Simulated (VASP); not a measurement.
# CaO (Fm-3m) in VASP: notebook

The runs below take CaO through single point, with LDA, PBE.

All numbers are computed with VASP 6.6.1; they aren't measurements. Logs are shortened: lines on timing, memory, paths and dates and some standing lists are left out, and cuts for length are marked.

### Step 1. The cell of the first run

The structure is cubic, space group Fm-3m (No. 225). The conventional cell has a = 4.795 Å, b = 4.795 Å, c = 4.795 Å, α = 90.00°, β = 90.00°, γ = 90.00°. Within 3.2 Å of Ca (site symmetry m-3m) lie 6 O at 2.40 Å. Within 3.2 Å of O (site symmetry m-3m) lie 6 Ca at 2.40 Å.

### Step 2. Single point, LDA

INCAR reads:

```
SYSTEM = CaO
PREC = Accurate
ENCUT = 600
EDIFF = 1E-6
ISMEAR = 0
SIGMA = 0.01
LREAL = .False.
LASPH = .True.
NELM = 120
ALGO = Normal
ISIF = 2
LWAVE = .False.
LCHARG = .False.
GGA = CA
NBANDS = 15
GGA_COMPAT = .False.
```

KPOINTS reads:

```
Automatic mesh
0
Gamma
  6 6 6
  0 0 0
```

POSCAR reads:

```
CaO
1.0
    0.0000000000      2.3975501136      2.3975501136
    2.3975501136      0.0000000000      2.3975501136
    2.3975501136      2.3975501136      0.0000000000
Ca O
1 1
Direct
    0.0000000000      0.0000000000      0.0000000000
    0.5000000000      0.5000000000      0.5000000000
```

Potentials or basis: VASP PAW LDA potentials, release 64 (Ca_sv, O).

Launch:

```bash
cat potpaw_LDA.64/Ca_sv/POTCAR potpaw_LDA.64/O/POTCAR > POTCAR
mpirun -np 1 vasp_std > vasp.out
```

OUTCAR:

```text
SYSTEM = CaO
   PREC = Accurate
   ENCUT = 600
   EDIFF = 1E-6
   ISMEAR = 0
   LREAL = .False.
   LASPH = .True.
   NELM = 120
   ISIF = 2
   GGA = CA

 ion  position               nearest neighbor table
   1  0.000  0.000  0.000-   2 2.40   2 2.40   2 2.40   2 2.40   2 2.40   2 2.40
   2  0.500  0.500  0.500-   1 2.40   1 2.40   1 2.40   1 2.40   1 2.40   1 2.40

  LATTYP: Found a face centered cubic cell.
 ALAT       =     4.7951002272

  Lattice vectors:

 A1 = (   0.0000000000,   2.3975501136,   2.3975501136)
 A2 = (   2.3975501136,   0.0000000000,   2.3975501136)
 A3 = (   2.3975501136,   2.3975501136,   0.0000000000)

Analysis of symmetry for initial positions (statically):
=====================================================================
 Subroutine PRICEL returns:
 Original cell was already a primitive cell.

 Routine SETGRP: Setting up the symmetry group for a
 face centered cubic supercell.

 Subroutine GETGRP returns: Found 48 space group operations
 (whereof 48 operations were pure point group operations)
 out of a pool of 48 trial point group operations.

The static configuration has the point symmetry O_h .

Analysis of symmetry for dynamics (positions and initial velocities):
=====================================================================
 Subroutine PRICEL returns:
 Original cell was already a primitive cell.

 Routine SETGRP: Setting up the symmetry group for a
 face centered cubic supercell.

 Subroutine GETGRP returns: Found 48 space group operations
 (whereof 48 operations were pure point group operations)
 out of a pool of 48 trial point group operations.

The dynamic configuration has the point symmetry O_h .

 Subroutine INISYM returns: Found 48 space group operations
 (whereof 48 operations are pure point group operations),
 and found     1 'primitive' translations

----------------------------------------------------------------------------------------

                                     Primitive cell

  volume of cell :      27.5634

  direct lattice vectors                    reciprocal lattice vectors
     0.000000000  2.397550114  2.397550114    -0.208546214  0.208546214  0.208546214
     2.397550114  0.000000000  2.397550114     0.208546214 -0.208546214  0.208546214
     2.397550114  2.397550114  0.000000000     0.208546214  0.208546214 -0.208546214

  length of vectors
     3.390647887  3.390647887  3.390647887     0.361212639  0.361212639  0.361212639

  position of ions in fractional coordinates (direct lattice)
     0.000000000  0.000000000  0.000000000
     0.500000000  0.500000000  0.500000000

  ion indices of the primitive-cell ions
   primitive index   ion index
                 1           1
                 2           2

----------------------------------------------------------------------------------------

 KPOINTS: Automatic mesh

Automatic generation of k-mesh.
 Grid dimensions read from file:
 generate k-points for:    6    6    6

 Generating k-lattice:

  Cartesian coordinates                     Fractional coordinates (reciprocal lattice)
    -0.034757702  0.034757702  0.034757702     0.166666667  0.000000000  0.000000000
     0.034757702 -0.034757702  0.034757702     0.000000000  0.166666667  0.000000000
     0.034757702  0.034757702 -0.034757702     0.000000000  0.000000000  0.166666667

  Length of vectors
     0.060202107  0.060202107  0.060202107

  Shift w.r.t. Gamma in fractional coordinates (k-lattice)
     0.000000000  0.000000000  0.000000000

 Subroutine IBZKPT returns following result:
 ===========================================

 Found     16 irreducible k-points:

 Following reciprocal coordinates:
            Coordinates               Weight
  0.000000  0.000000  0.000000      1.000000
  0.166667  0.000000  0.000000      8.000000
  0.333333  0.000000  0.000000      8.000000
  0.500000  0.000000  0.000000      4.000000
  0.166667  0.166667  0.000000      6.000000
  0.333333  0.166667  0.000000     24.000000
[... 8 lines left out ...]
 -0.333333  0.333333  0.166667     24.000000
 -0.333333  0.500000  0.166667     12.000000
   k-points           NKPTS =     16   k-points in BZ     NKDIM =     16   number of bands    NBANDS=     15
   number of dos      NEDOS =    301   number of ions     NIONS =      2
   total plane-waves  NPLWV =  21952
   dimension x,y,z NGX =    28 NGY =   28 NGZ =   28
   dimension x,y,z NGXF=    56 NGYF=   56 NGZF=   56
   ions per type =               1   1
   NGX,Y,Z   is equivalent  to a cutoff of  13.73, 13.73, 13.73 a.u.
   NGXF,Y,Z  is equivalent  to a cutoff of  27.46, 27.46, 27.46 a.u.
 SYSTEM =  CaO
   PREC   = accura    normal or accurate (medium, high low for compatibility)
   ISTART =      0    job   : 0-new  1-cont  2-samecut
   ICHARG =      2    charge: 1-file 2-atom 10-const
   ISPIN  =      1    spin polarized calculation?
   LNONCOLLINEAR =      F non collinear calculations
   LSORBIT =      F    spin-orbit coupling
   LASPH  =      T    aspherical Exc in radial PAW
   ENCUT  =  600.0 eV  44.10 Ry    6.64 a.u.   6.77  6.77  6.77*2*pi/ulx,y,z
   NELM   =    120;   NELMIN=  2; NELMDL= -5     # of ELM steps
   EDIFF  = 0.1E-05   stopping-criterion for ELM
   LREAL  =      F    real-space projection
   EDIFFG = 0.1E-04   stopping-criterion for IOM
   NSW    =      0    number of steps for IOM
   IBRION =     -1    ionic relax: 0-MD 1-quasi-New 2-CG
   NFREE  =      0    steps in history (QN), initial steepest desc. (CG)
   ISIF   =      2    stress and relaxation
   ISYM   =      2    0-nonsym 1-usesym 2-fastsym
   POTIM  = 0.5000    time-step for ionic-motion
   TEBEG  =    0.0;   TEEND  =   0.0 temperature during run
   PSTRESS=    0.0 pullay stress
   NELECT =      16.0000    total number of electrons
   NUPDOWN=      -1.0000    fix difference up-down
   EMIN   =  10.00;   EMAX   =-10.00  energy-range for DOS
   EFERMI =   0.00;   METHOD = LEGACY
   ISMEAR =     0;   SIGMA  =   0.01  broadening in eV -4-tet -1-fermi 0-gaus
   EFERMI_NEDOS =   21; number of points for ismear=-14 and -15
   IALGO  =     38    algorithm
   IMIX   =      4    mixing-type and parameters
     AMIX     =   0.40;   BMIX     =  1.00
     AMIX_MAG =   1.60;   BMIX_MAG =  1.00
  volume/ion in A,a.u.               =      13.78        93.00
  Fermi-wavevector in a.u.,A,eV,Ry     =   1.365643  2.580691 25.374598  1.864980
  Thomas-Fermi vector in A             =   2.491853
   LORBIT       =      0    0 simple, 1 ext, 2 COOP (PROOUT), +10 PAW based schemes
   GGA     = CA    functional components
   LHFCALC =     F    Hartree Fock is set to
   AEXX    =    0.0000 exact exchange contribution
   IVDW    =     0    specifies the selected vdW correction
   LEPSILON=     F    determine dielectric tensor
   LRPA    =     F    only Hartree local field effects (RPA)
 non-spin polarized calculation
 Gauss-broadening in eV      SIGMA  =   0.01
  energy-cutoff  :      600.00
  volume of cell :       27.56
 maximum number of plane-waves:       941
   NGX = 13   NGY = 13   NGZ = 13

 number of electron      15.9999997 magnetization

 Free energy of the ion-electron system (eV)
  ---------------------------------------------------
  ext. energy  EPLUGINS =         0.00000000
  ---------------------------------------------------
  free energy    TOTEN  =       -14.20187192 eV

  energy without entropy =      -14.20187192  energy(sigma->0) =      -14.20187192

 E-fermi :   2.1294     XC(G=0): -11.0640

 val. band max:        2.0534294892   @ k =   0.0000   0.0000   0.0000
 cond. band min:       5.5097903532   @ k =   0.5000   0.5000   0.0000
 fundamental gap:      3.4563608640
 Fermi energy:         2.1293646742

 k-point     1 :       0.0000    0.0000    0.0000
  band No.  band energies     occupation
      1     -34.9785      2.00000
      2     -16.0207      2.00000
      3     -16.0207      2.00000
      4     -16.0207      2.00000
      5     -13.1685      2.00000
      6       2.0534      2.00000
      7       2.0534      2.00000
      8       2.0534      2.00000
      9       6.6743      0.00000
     10       8.1796      0.00000
     11       8.1796      0.00000
     12       8.1796      0.00000
     13       9.7527      0.00000
     14       9.7527      0.00000
     15      16.9090      0.00000

 k-point     2 :       0.1667    0.0000    0.0000
  band No.  band energies     occupation
      1     -34.9500      2.00000
      2     -16.3962      2.00000
      3     -16.0354      2.00000
      4     -16.0354      2.00000
      5     -12.7739      2.00000
      6       1.1641      2.00000
      7       1.6890      2.00000
      8       1.6890      2.00000
      9       7.7816      0.00000
     10       8.1615      0.00000
     11       8.6540      0.00000
     12       8.6540      0.00000
     13      10.3986      0.00000
     14      10.3986      0.00000
     15      17.8482      0.00000

 k-point     3 :       0.3333    0.0000    0.0000
  band No.  band energies     occupation
      1     -34.8923      2.00000
      2     -16.9758      2.00000
      3     -16.0644      2.00000
      4     -16.0644      2.00000
      5     -12.1506      2.00000
      6      -0.1337      2.00000
      7       1.0747      2.00000
      8       1.0747      2.00000
      9       8.4967      0.00000
     10       9.6987      0.00000
     11       9.7483      0.00000
     12       9.7483      0.00000
     13      11.7296      0.00000
     14      11.7296      0.00000
     15      17.2318      0.00000

 k-point     4 :       0.5000    0.0000    0.0000
  band No.  band energies     occupation
      1     -34.8631      2.00000
      2     -17.2187      2.00000
      3     -16.0787      2.00000
      4     -16.0787      2.00000
      5     -11.8823      2.00000
      6      -0.6737      2.00000
      7       0.8078      2.00000
      8       0.8078      2.00000
      9       9.0426      0.00000
     10      10.3986      0.00000
     11      10.3986      0.00000
     12      10.4210      0.00000
     13      12.5432      0.00000
     14      12.5432      0.00000
     15      16.2228      0.00000
[... 163 lines left out ...]
 k-point    14 :       0.5000    0.3333    0.1667
  band No.  band energies     occupation
      1     -34.8556      2.00000
      2     -16.8211      2.00000
      3     -16.3009      2.00000
      4     -16.1661      2.00000
      5     -12.3607      2.00000
      6       0.1676      2.00000
      7       1.0513      2.00000
      8       1.2894      2.00000
      9       7.3301      0.00000
     10       9.5475      0.00000
     11      10.5202      0.00000
     12      10.7442      0.00000
     13      11.8074      0.00000
     14      13.2907      0.00000
     15      17.0963      0.00000

 k-point    15 :      -0.3333    0.3333    0.1667
  band No.  band energies     occupation
      1     -34.8367      2.00000
      2     -16.8175      2.00000
      3     -16.3795      2.00000
      4     -16.2313      2.00000
      5     -12.3381      2.00000
      6       0.2813      2.00000
      7       0.9381      2.00000
      8       1.0190      2.00000
      9       8.4932      0.00000
     10       8.5050      0.00000
     11      10.7589      0.00000
     12      11.1739      0.00000
     13      12.2018      0.00000
     14      14.9056      0.00000
     15      15.6577      0.00000

 k-point    16 :      -0.3333    0.5000    0.1667
  band No.  band energies     occupation
      1     -34.8281      2.00000
      2     -16.5772      2.00000
      3     -16.4334      2.00000
      4     -16.3729      2.00000
      5     -12.5975      2.00000
      6       0.8293      2.00000
      7       0.9483      2.00000
      8       1.2285      2.00000
      9       6.9428      0.00000
     10       9.6628      0.00000
     11      10.4253      0.00000
     12      11.6444      0.00000
     13      11.8001      0.00000
     14      14.9129      0.00000
     15      15.5530      0.00000

------------------------ aborting loop because EDIFF is reached ----------------------------------------

  FORCE on cell =-STRESS in cart. coord.  units (eV):
  Direction    XX          YY          ZZ          XY          YZ          ZX
  --------------------------------------------------------------------------------------
  -------------------------------------------------------------------------------------
  Total       -0.9661294     -0.9661294     -0.9661294      0.0000000      0.0000000      0.0000000
  in kB      -56.1581528    -56.1581528    -56.1581528      0.0000000      0.0000000      0.0000000
  external PRESSURE =     -56.1581528 kB  Pullay stress =       0.0000000 kB

 VOLUME and BASIS-vectors are now :
 -----------------------------------------------------------------------------
  energy-cutoff  :      600.00
  volume of cell :       27.56
      direct lattice vectors                 reciprocal lattice vectors
     0.000000000  2.397550114  2.397550114    -0.208546214  0.208546214  0.208546214
     2.397550114  0.000000000  2.397550114     0.208546214 -0.208546214  0.208546214
     2.397550114  2.397550114  0.000000000     0.208546214  0.208546214 -0.208546214

 POSITION                                       TOTAL-FORCE (eV/Angst)
 -----------------------------------------------------------------------------------
      0.00000      0.00000      0.00000         0.000000     -0.000000     -0.000000
      2.39755      2.39755      2.39755        -0.000000      0.000000      0.000000
 -----------------------------------------------------------------------------------
    total drift:                                0.000000      0.000000      0.000000

  FREE ENERGIE OF THE ION-ELECTRON SYSTEM (eV)
  ---------------------------------------------------
  free  energy   TOTEN  =       -14.2018719157 eV

  energy  without entropy=      -14.2018719157  energy(sigma->0) =      -14.20187192
```

Wall time 9.9 s (1 thread of Intel Xeon (Emerald Rapids), shared host); peak memory 0.14 GiB.

What came out:

- Free energy: -14.2019 eV
- Pressure: -5.6 GPa
- Band gap on the k mesh: 3.46 eV (least direct gap 3.83 eV)

Levels at points of the mesh, in eV from the valence-band top:
```csv
k point,band 6,band 7,band 8,band 9,band 10,band 11
"(0.00, 0.00, 0.00)",0.00,0.00,0.00,4.62,6.13,6.13
"(0.50, 0.00, 0.00)",-2.73,-1.25,-1.25,6.99,8.35,8.35
"(0.50, 0.50, 0.00)",-1.31,-0.37,-0.37,3.46,8.07,8.92
```

Caveat: the cell stands under tension. A k mesh can miss the band edges.

### Step 3. Single point, PBE

INCAR reads:

```
SYSTEM = CaO
ALGO = Normal
EDIFF = 1E-6
ENCUT = 600
GGA = PE
GGA_COMPAT = .FALSE.
ISIF = 2
ISMEAR = 0
LASPH = .TRUE.
LCHARG = .FALSE.
LREAL = .FALSE.
LWAVE = .FALSE.
NBANDS = 15
NELM = 120
PREC = Accurate
SIGMA = 0.01
```

KPOINTS reads:

```
k-points
0
G
  8 8 8
  0 0 0
```

POSCAR is that of step 2.

Potentials or basis: VASP PAW PBE potentials, release 64 (Ca_sv, O).

Launch:

```bash
cat potpaw_PBE.64/Ca_sv/POTCAR potpaw_PBE.64/O/POTCAR > POTCAR
mpirun -np 1 vasp_std > vasp.out
```

Wall time 29 s (1 thread of Intel Xeon 8481C, shared host); peak memory 0.16 GiB.

The run converged. Its results:

```yaml
Free_energy: -12.8001 eV
Pressure: 2.9 GPa
Band_gap_on_the_k_mesh: 3.63 eV (least direct gap 4.01 eV)
```

Levels at points of the mesh, in eV from the valence-band top:
```csv
k point,band 6,band 7,band 8,band 9,band 10,band 11
"(0.00, 0.00, 0.00)",0.00,0.00,0.00,4.77,6.24,6.24
"(0.50, 0.00, 0.00)",-2.66,-1.22,-1.22,7.08,8.39,8.39
"(0.50, 0.50, 0.00)",-1.30,-0.37,-0.37,3.63,8.10,8.93
```
